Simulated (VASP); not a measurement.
Wanted: the native input for a VASP 6.6.1 run.

* Task: G0W0 quasiparticle levels
* Functional: HSE06
* Potentials or basis: VASP PAW PBE potentials, release 64 (Li_GW, O_GW)
* Cutoff: 500 eV
* k mesh: 6 × 6 × 6
* Occupations: gaussian, width 0.01 eV
* Spin: no spin polarisation
* Dipole correction: no
* GW scheme: G0W0
* GW iterations: 1
* Cutoff of the response function: 150
* Frequency points: 48
* Empty bands: 31
* Grid for exact exchange (PRECFOCK): Fast
* Further INCAR settings: ALGO = EVGW0; EDIFF = 1e-08; NBANDS = 35
* Share of exact exchange: 0.25
* Screening parameter: 0.2 1/Å

The system is Li2O.

```
CELL_PARAMETERS angstrom
0.00000 2.28637 2.28637
2.28637 0.00000 2.28637
2.28637 2.28637 0.00000
ATOMIC_POSITIONS crystal
Li 0.25000 0.25000 0.25000
Li 0.75000 0.75000 0.75000
O 0.00000 0.00000 0.00000
```

The input as run:

POSCAR

```
Li2O
1.0
    0.0000000000      2.2863690217      2.2863690217
    2.2863690217      0.0000000000      2.2863690217
    2.2863690217      2.2863690217      0.0000000000
Li O
2 1
Direct
    0.2500000000      0.2500000000      0.2500000000
    0.7500000000      0.7500000000      0.7500000000
    0.0000000000      0.0000000000      0.0000000000
```

INCAR.step1

```
SYSTEM = Li2O
PREC = Accurate
ENCUT = 500
EDIFF = 1E-5
ISMEAR = 0
SIGMA = 0.02
LREAL = .False.
LASPH = .True.
NELM = 80
ALGO = Normal
ISIF = 2
LWAVE = .True.
LCHARG = .False.
GGA = PE
```

INCAR.step2

```
SYSTEM = Li2O
PREC = Accurate
ENCUT = 500
EDIFF = 1E-8
ISMEAR = 0
SIGMA = 0.01
LREAL = .False.
LASPH = .True.
NELM = 80
ALGO = Normal
LWAVE = .True.
LCHARG = .False.
GGA = PE
LHFCALC = .True.
HFSCREEN = 0.2
PRECFOCK = Fast
ISTART = 1
```

INCAR.step3

```
SYSTEM = Li2O
PREC = Accurate
ENCUT = 500
EDIFF = 1E-8
ISMEAR = 0
SIGMA = 0.01
LREAL = .False.
LASPH = .True.
NELM = 1
ALGO = Exact
LWAVE = .True.
LCHARG = .False.
GGA = PE
LHFCALC = .True.
HFSCREEN = 0.2
PRECFOCK = Fast
ISTART = 1
NBANDS = 35
LOPTICS = .True.
```

INCAR.step4

```
SYSTEM = Li2O
PREC = Accurate
ENCUT = 500
EDIFF = 1E-8
ISMEAR = 0
SIGMA = 0.01
LREAL = .False.
LASPH = .True.
ALGO = EVGW0
LWAVE = .False.
LCHARG = .False.
GGA = PE
LHFCALC = .True.
HFSCREEN = 0.2
PRECFOCK = Fast
ISTART = 1
NELMGW = 1
NBANDS = 35
ENCUTGW = 150.0
NOMEGA = 48
NBANDSGW = 12
```

KPOINTS

```
regular mesh
0
Gamma
  6 6 6
  0 0 0
```

Potentials or basis: VASP PAW PBE potentials, release 64 (Li_GW, O_GW).

Run with:

```sh
$ cat potpaw_PBE.64/Li_GW/POTCAR potpaw_PBE.64/O_GW/POTCAR > POTCAR
$ cp INCAR.step1 INCAR
$ mpirun -np 1 vasp_std > vasp.out
$ cp INCAR.step2 INCAR
$ mpirun -np 1 vasp_std > vasp.out
$ cp INCAR.step3 INCAR
$ mpirun -np 1 vasp_std > vasp.out
$ cp INCAR.step4 INCAR
$ mpirun -np 1 vasp_std > vasp.out
```

It gave:

The quasiparticle gap is 8.01 eV. The least direct quasiparticle gap is 8.62 eV, the band gap of the starting levels on the mesh is 6.67 eV and the least direct gap of the starting levels on the mesh is 7.19 eV.

Caveat: the k points lie up to 0.40 Å⁻¹ apart; bands, screening cutoff and mesh are small and nothing is extrapolated, so the quasiparticle values aren't converged.

Wall time 43 min on 1 thread of Intel Xeon 8259CL, with other jobs on the host, peak memory 0.49 GiB.
